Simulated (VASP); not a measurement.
Input of a VASP 6.6.1 run:

File INCAR:

```
SYSTEM = WS2
PREC = Accurate ; ENCUT = 520
EDIFF = 1E-6 ; ISMEAR = -1
SIGMA = 0.02 ; LREAL = .False.
LASPH = .True. ; NELM = 150
ALGO = Normal ; ISIF = 2
LWAVE = .False. ; LCHARG = .True.
ISPIN = 2 ; MAGMOM = 2 0 0
LORBIT = 11 ; LMAXMIX = 4
GGA = PE ; LVHAR = .True.
NBANDS = 24 ; KPAR = 4
```

File KPOINTS:

```
Automatic mesh
0
Gamma
  16 16 16
  0 0 0
```

Contents of POSCAR:

```
WS2
1.0
    1.5576595462      0.8993151583      6.0800348339
   -1.5576595462      0.8993151583      6.0800348339
    0.0000000000     -1.7986303166      6.0800348339
W S
1 2
Direct
    0.0006556133      0.0006556133      0.0006556133
    0.2469987484      0.2469987484      0.2469987484
    0.4210456383      0.4210456383      0.4210456383
```

Potentials or basis: VASP PAW PBE potentials, release 64 (W_sv, S).

Launch:

```bash
$ cat potpaw_PBE.64/W_sv/POTCAR potpaw_PBE.64/S/POTCAR > POTCAR
$ mpirun -np 4 vasp_std > vasp.out
```

**Question.** Predict the net moment.

**Answer.** 0.00 μB per cell.

**Question.** Estimate the band gap on the k mesh.

**Answer.** 0.95 eV (least direct gap 2.25 eV).

**Question.** What does it give for the largest force?

**Answer.** 0.008 eV/Å.

**Question.** Predict the pressure.

**Answer.** 7.3 GPa.

Forces in eV/Å, atoms in the order of the input:
```
W    0.000  0.000 -0.001
S    0.000  0.000 -0.007
S    0.000  0.000  0.008
```

Caveat: the cell stands under pressure; spin-orbit coupling is left out, which moves the levels of the heavy elements. A k mesh can miss the band edges.

Run time: the PBE single point behind this (3 atoms in its input) took 18 min of wall time on 4 MPI ranks of virtual AMD Turin. The host was shared with other jobs.
